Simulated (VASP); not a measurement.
**MnO: single point with PBE+U**

MnO:

```xyz
2
Lattice="0.0000 2.2220 2.2220 2.2220 0.0000 2.2220 2.2220 2.2220 0.0000" Properties=species:S:1:pos:R:3 pbc="T T T"
Mn    0.0000    0.0000    0.0000
O     2.2220    2.2220    2.2220
```

```yaml
Program: VASP 6.6.1
Task: single point
Functional: PBE
Potentials_or_basis: VASP PAW PBE potentials, release 64 (Mn_pv, O)
Cutoff: 600 eV
k_mesh: 5 × 5 × 5
Occupations: gaussian, width 0.05 eV
Spin: collinear spin, ferromagnetic start
Starting_moments: "[5.0, 0.0] μB"
Hubbard_terms: Mn d U = 1.9 eV
```

```yaml
Pressure: 6.5 GPa
Band_gap_on_the_k_mesh: zero (filled and empty bands overlap)
Net_moment: 5.00 μB per cell
Site_moments: Mn +4.56; O +0.20 μB
Valence_electrons_inside_the_program's_atomic_spheres: Mn 11.35; O 5.00
```

Levels at points of the mesh, in eV from the Fermi level:
Spin up:
```csv
k point,band 8,band 9,band 10,band 11,band 12,band 13,band 14,band 15,band 16,band 17
"(0.00, 0.00, 0.00)",-3.21,-3.21,-3.19,-3.19,-3.19,-0.12,14.29,16.39,16.39,16.39
```
Spin down:
| k point | band 4 | band 5 | band 6 | band 7 | band 8 | band 9 | band 10 | band 11 |
| --- | --- | --- | --- | --- | --- | --- | --- | --- |
| (0.00, 0.00, 0.00) | -19.29 | -2.81 | -2.81 | -2.81 | 1.30 | 2.04 | 2.04 | 2.04 |

Eigenvalues of the final occupation matrices:
| site | spin | trace | eigenvalues |
| --- | --- | --- | --- |
| site 1 d | 1 | 4.74 | 0.93 0.93 0.93 0.97 0.97 |
| site 1 d | 2 | 0.24 | 0.02 0.02 0.02 0.09 0.09 |

Wall time 37 s on 1 thread of Intel Xeon 8481C (shared host), peak memory 0.17 GiB.

Caveat: the k points lie up to 0.49 Å⁻¹ apart; a cell with one magnetic atom can't hold antiferromagnetic order, which such compounds often take. The state reached can hang on the start; a lower one may exist.
